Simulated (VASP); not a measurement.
OH, 2 atoms in the cell. The cell holds a molecule in a box, 2 atoms: a = 7.667 Å, b = 7.667 Å, c = 26.307 Å, α = 90.00°, β = 90.00°, γ = 120.00°. 

- Program: VASP 6.6.1
- Task: single point
- Functional: PBE
- Dispersion: D3(BJ)
- Potentials or basis: VASP PAW PBE potentials, release 64 (O, H)
- Cutoff: 520 eV
- k mesh: 3 × 3 × 1
- Occupations: gaussian, width 0.05 eV
- Spin: collinear spin, ferromagnetic start
- Starting moments: [1.0, 0.0] μB
- Dipole correction: yes
- Further INCAR settings: ALGO = Normal; EDIFF = 1e-06; NBANDS = 14; NELMDL = -8

Potentials or basis: VASP PAW PBE potentials, release 64 (O, H).

The run is started by

```bash
$ cat potpaw_PBE.64/O/POTCAR potpaw_PBE.64/H/POTCAR > POTCAR
$ mpirun -np 1 vasp_std > vasp.out
```

Hardware: 1 thread of Intel Xeon 8481C, with other jobs on the host.

Task: Estimate the wall time of this run.

Result: It took 12 min on 1 thread of Intel Xeon 8481C, on a shared host, peak memory 1.7 GiB. Counts: scf iterations 32, k points 5.
